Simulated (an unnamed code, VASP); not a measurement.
# Two plane-wave programs on Ce2HfO6

```
Ce Hf O
1.0
     3.79549    0.00000    0.00000
    -1.89775    3.28699    0.00000
     0.00000    0.00000    9.19020
Ce Hf O
2 1 6
Direct
  0.66667 0.33333 0.82399
  0.33333 0.66667 0.17601
  0.00000 0.00000 0.50000
  0.00000 0.00000 0.73341
  0.33333 0.66667 0.43094
  0.66667 0.33333 0.08841
  0.66667 0.33333 0.56906
  0.00000 0.00000 0.26659
  0.33333 0.66667 0.91159
```

Alike in both runs: functional PBE; k mesh 6 × 6 × 2; occupations gaussian, width 0.1 eV; no spin polarisation.

The unnamed code relaxed the structure, and its values are those at the end. VASP's run is a single point on that final structure, the one shown.

|  | VASP | unnamed code |
| --- | --- | --- |
| version | VASP 6.6.1 | unnamed code |
| potentials or method | VASP PAW PBE potentials, release 64 (Ce, Hf_pv, O) | scalar-relativistic, plane waves, PAW |
| plane-wave cutoff (eV) | 520 | 420 |
| valence electrons in the cell | 70 | 86 |

VASP gave:

| Item | Value |
| --- | --- |
| gap on the k mesh at the Fermi level (eV) | 1.62 |
| least direct gap on the mesh (eV) | 1.64 |
| pressure (GPa) | -1.2 |
| rms of the force components (eV/Å) | 0.047 |

Q: Estimate the unnamed code's values.

A: gap on the k mesh at the Fermi level (eV): 1.61; least direct gap on the mesh (eV): 1.63; pressure (GPa): -0.2; rms of the force components (eV/Å): 0.005.

VASP's potentials hold 70 valence electrons a cell and the unnamed code's 86, so a difference there can come from the potentials and not from the codes.

Spin-orbit coupling is off throughout.

Cost of the runs:

- unnamed code: 37 s of wall time on 1 thread of an Intel Xeon 6975P-C (Granite Rapids), started by `dft run input.yaml --threads 1 --pin off --max-ram 2560MiB --backend cpu --events-out ev --progress --plain --runs-dir out`.

Each time is that of a single run on a host shared with other jobs, which can slow it. The unnamed code's time covers its whole relaxation, of 8 steps. The unnamed code was a development build. These times show the scale of the cost.
